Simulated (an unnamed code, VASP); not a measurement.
# HfSiO4: VASP beside the unnamed code

```xyz
12
Lattice="-3.2862 3.2862 2.9816 3.2862 -3.2862 2.9816 3.2862 3.2862 -2.9816" Properties=species:S:1:pos:R:3 pbc="T T T"
Hf    0.0000    0.0000    0.0000
Hf    0.0000    3.2862    1.4908
Si    0.0000    0.0000    2.9816
Si    3.2862    0.0000    1.4908
O     2.0736    3.2862    1.0746
O     3.2863   -1.2126    2.5654
O     1.2126    0.0000    4.0562
O     3.2862    1.2126    2.5654
O     2.0736    0.0000    0.4162
O     0.0000    1.2126    1.9070
O     4.4989    0.0000    0.4162
O     3.2862    2.0736   -1.0746
```

Alike in both runs: task relaxation of the atoms; functional PBE; k mesh 5 × 5 × 5; occupations fermi-dirac, width 0.05 eV; no spin polarisation.

```csv
,VASP,unnamed code
version,VASP 6.6.1,unnamed code
potentials or method,"VASP PAW PBE potentials, release 64 (Hf_pv, Si, O)",unnamed-code PAW
plane-wave cutoff (eV),520,420
valence electrons in the cell,76,108
```

The unnamed code gave:

| Property | Result |
| --- | --- |
| gap on the k mesh at the Fermi level, each at its own relaxed structure (eV) | 5.48 |

Task: Which values does VASP return?

Result: gap on the k mesh at the Fermi level, each at its own relaxed structure (eV): 5.45.

VASP's potentials hold 76 valence electrons a cell and the unnamed code's 108, so a difference there can come from the potentials and not from the codes.

Spin-orbit coupling is off throughout. Noted on the unnamed code's run: odd divisions of the mesh miss points on the zone boundary, where band edges often lie, so the gap on the mesh can be too wide.

How long it took:

|  | VASP | unnamed code |
| --- | --- | --- |
| wall time | not given | 11 s |
| run on | 1 core | 4 threads |
| processor | Intel Xeon 6975P-C (Granite Rapids) | Arm Neoverse V2 |
| launch command | `mpirun -np 1 vasp_std > vasp.out` | `dft run input.yaml --threads 4 --pin off --max-ram 11264MiB --backend cpu --events-out ev --progress --plain --runs-dir out` |

Each run was timed once on a shared host, so it is rough. The unnamed code's time covers its whole relaxation, of 4 steps. The unnamed code was a development build.
